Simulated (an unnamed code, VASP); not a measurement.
**GaN in VASP and in the unnamed code**

```xyz
4
Lattice="3.2066 0.0000 0.0000 -1.6033 2.7770 0.0000 0.0000 0.0000 17.5000" Properties=species:S:1:pos:R:3 pbc="T T T"
Ga    0.0000    1.8513    4.5000
Ga    0.0000    1.8513    8.6000
N     1.6033    0.9257    4.5000
N    -1.6033    2.7770    8.6000
```

Alike in both runs: task single point; functional PBE; dispersion D3(BJ); k mesh 9 × 9 × 1; occupations gaussian, width 0.05 eV; no spin polarisation.

|  | VASP | unnamed code |
| --- | --- | --- |
| version | VASP 6.6.1 | unnamed code |
| potentials or method | VASP PAW PBE potentials, release 64 (Ga_d, N) | scalar-relativistic, plane waves, PAW |
| plane-wave cutoff (eV) | 520 | 420 |
| valence electrons in the cell | 36 | 36 |

|  | VASP | unnamed code | unnamed code less VASP |
| --- | --- | --- | --- |
| gap on the k mesh at the Fermi level (eV) | 1.88 | 1.88 | -0.001 |
| least direct gap on the mesh (eV) | 2.17 | 2.16 | -0.012 |
| rms of the force components (eV/Å) | 0.027 | 0.027 | +0.0002 |

Run times:

|  | VASP | unnamed code |
| --- | --- | --- |
| wall time | not given | 3.9 s |
| run on | 1 core | 1 thread |
| processor | Intel Xeon 8259CL | Arm Neoverse V2 |
| launch command | `mpirun -np 1 vasp_std > vasp.out` | `dft run input.yaml --threads 1 --pin off --max-ram 3072MiB --backend cpu --events-out ev --progress --plain --runs-dir out` |

Each time is that of a single run on a host shared with other jobs, which can slow it. A run may also have computed things that aren't shown. The unnamed code was a development build.
